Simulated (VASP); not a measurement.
A run of VASP 6.6.1:

INCAR

```
SYSTEM = BeZn2Se3
  PREC = Accurate
  ENCUT = 520
  EDIFF = 1E-6
  ISMEAR = 0
  SIGMA = 0.1
  LREAL = .FALSE.
  LASPH = .TRUE.
  NELM = 100
  ALGO = Normal
  ISIF = 2
  LWAVE = .FALSE.
  LCHARG = .FALSE.
  GGA = PE
  NBANDS = 31
```

File KPOINTS:

```
Automatic mesh
0
G
  6 6 6
  0 0 0
```

File POSCAR:

```
BeZn2Se3
1.0
   -1.9525915839      1.9525915839      8.4013816244
    1.9525915839     -1.9525915839      8.4013816244
    1.9525915839      1.9525915839     -8.4013816244
Be Zn Se
1 2 3
Direct
    0.0000000000      0.0000000000      0.0000000000
    0.6613898402      0.6613898402      0.0000000000
    0.3386101598      0.3386101598      0.0000000000
    0.4280550088      0.9280550088      0.5000000000
    0.0719449912      0.5719449912      0.5000000000
    0.7500000000      0.2500000000      0.5000000000
```

Potentials or basis: VASP PAW PBE potentials, release 64 (Be, Zn, Se).

Run with:

```console
$ cat potpaw_PBE.64/Be/POTCAR potpaw_PBE.64/Zn/POTCAR potpaw_PBE.64/Se/POTCAR > POTCAR
$ mpirun -np 1 vasp_std > vasp.out
```

Hardware: 1 thread of Intel Xeon 8259CL, with other jobs on the host.

Problem. Estimate the wall time of this run.

Solution. Run time: 16 min on 1 thread of Intel Xeon 8259CL, on a shared host, peak memory 0.72 GiB. Counts: scf iterations 14, k points 30.
